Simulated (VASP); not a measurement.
Write the native input for VASP 6.6.1 that does the following.

```yaml
Task: single point
Functional: PBE
Potentials_or_basis: VASP PAW PBE potentials, release 64 (Zr_sv, Ti_sv, B)
Cutoff: 500 eV
k_mesh: 4 × 4 × 4
Occupations: gaussian, width 0.2 eV
Spin: no spin polarisation
Dipole_correction: no
Further_INCAR_settings: ALGO = Normal; EDIFF = 1e-06; NBANDS = 40
```

The structure of Zr3TiB4 lies in POSCAR:

```
Zr3TiB4
1.0
    0.0000000000      4.6489624129      4.6489624129
    4.6489624129      0.0000000000      4.6489624129
    4.6489624129      4.6489624129      0.0000000000
Zr Ti B
3 1 4
Direct
    0.7500000000      0.7500000000      0.7500000000
    0.5000000000      0.5000000000      0.5000000000
    0.2500000000      0.2500000000      0.2500000000
    0.0000000000      0.0000000000      0.0000000000
    0.1214900959      0.1214900959      0.1214900959
    0.1214900959      0.1214900959      0.6355297122
    0.1214900959      0.6355297122      0.1214900959
    0.6355297122      0.1214900959      0.1214900959
```

The cell was generated, and may not be a known phase.

One way to write it, as run:

INCAR

```
SYSTEM = Zr3TiB4
PREC = Accurate
ENCUT = 500
EDIFF = 1E-6
ISMEAR = 0
SIGMA = 0.2
LREAL = .FALSE.
LASPH = .TRUE.
NELM = 120
ALGO = Normal
ISIF = 2
LWAVE = .FALSE.
LCHARG = .FALSE.
GGA = PE
NBANDS = 40
GGA_COMPAT = .FALSE.
```

KPOINTS

```
regular mesh
0
G
  4 4 4
  0 0 0
```

Potentials or basis: VASP PAW PBE potentials, release 64 (Zr_sv, Ti_sv, B).

Launch:

```bash
$ cat potpaw_PBE.64/Zr_sv/POTCAR potpaw_PBE.64/Ti_sv/POTCAR potpaw_PBE.64/B/POTCAR > POTCAR
$ mpirun -np 1 vasp_std > vasp.out
```

Results of the run:

| Item | Value |
| --- | --- |
| Pressure | -0.2 GPa |
| Largest force | 0.082 eV/Å |
| Band gap on the k mesh | zero (bands 30 and 31 overlap by 0.11 eV) |

It took 2.3 min on 1 thread of Intel Xeon 8481C (shared host), peak memory 0.35 GiB.
